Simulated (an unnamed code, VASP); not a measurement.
**One calculation of PbSe, two programs**

```
Pb Se
1.0
     3.05109    3.05109    0.00000
    -3.05109    3.05109    0.00000
     0.00000    3.05109    3.05109
Pb Se
1 1
Direct
  0.00000 0.00000 0.00000
  0.50000 0.50000 0.00000
```

Change from the starting cell: unstrained.

Alike in both runs: task single point; functional PBEsol; k mesh 10 × 10 × 10; occupations fermi-dirac, width 0.01 eV; non-collinear spin, spin-orbit coupling.

|  | VASP | unnamed code |
| --- | --- | --- |
| version | VASP 6.6.1 | unnamed code |
| potentials or method | VASP PAW PBE potentials, release 64 (Pb_d, Se), cutoff 500 eV | all-electron LAPW |

```tsv
	VASP	unnamed code	unnamed code less VASP
pressure (GPa)	-0.3	-0.4	-0.12
```

VASP's potentials were made for PBE, not for PBEsol. The unnamed code ran all-electron here, and VASP with PAW potentials.

Run times:

|  | VASP | unnamed code |
| --- | --- | --- |
| wall time | not given | 84 s |
| run on | 1 core | 1 thread |
| processor | virtual AMD Turin | Intel Xeon 6975P-C (Granite Rapids) |
| launch command | `mpirun -np 1 vasp_ncl > vasp.out` | `dft run input.yaml --threads 1 --pin off --max-ram 3072MiB --backend cpu --events-out ev --progress --plain --runs-dir out` |

Each time is that of a single run on a shared host, so it is rough. A time includes anything else that the run computed. The unnamed code was a development build.
